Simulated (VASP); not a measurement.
A run of VASP 6.6.1 is set up as follows.

INCAR

```
  PREC = Accurate
  ENCUT = 600
  EDIFF = 1E-6
  ISMEAR = 0
  SIGMA = 0.01
  LREAL = False
  LASPH = True
  NELM = 120
  ALGO = Normal
  ISIF = 2
  LWAVE = False
  LCHARG = False
  GGA = PE
  NBANDS = 16
  GGA_COMPAT = False
```

Contents of KPOINTS:

```
Automatic mesh
0
Gamma
  2 2 2
```

File POSCAR:

```
CuCl
1.0
    0.0000000000      2.6252907700      2.6252907700
    2.6252907700      0.0000000000      2.6252907700
    2.6252907700      2.6252907700      0.0000000000
Cu Cl
1 1
Direct
    0.0000000000      0.0000000000      0.0000000000
    0.2500000000      0.2500000000      0.2500000000
```

Potentials or basis: VASP PAW PBE potentials, release 64 (Cu, Cl).

The run is started by

```sh
$ cat potpaw_PBE.64/Cu/POTCAR potpaw_PBE.64/Cl/POTCAR > POTCAR
$ mpirun -np 1 vasp_std > vasp.out
```

Task: Estimate the pressure.

Result: 9.9 GPa.

Task: Predict the band gap on the k mesh.

Result: 0.84 eV, direct.

Caveat: the k points lie up to 1.04 Å⁻¹ apart. As with any semilocal functional, this PBE gap is likely too small.

The PBE single point behind this (2 atoms in its input) needed 5.4 s (wall time) on one MPI rank of Intel Xeon 6975P-C. The host was shared, so the time is rough.
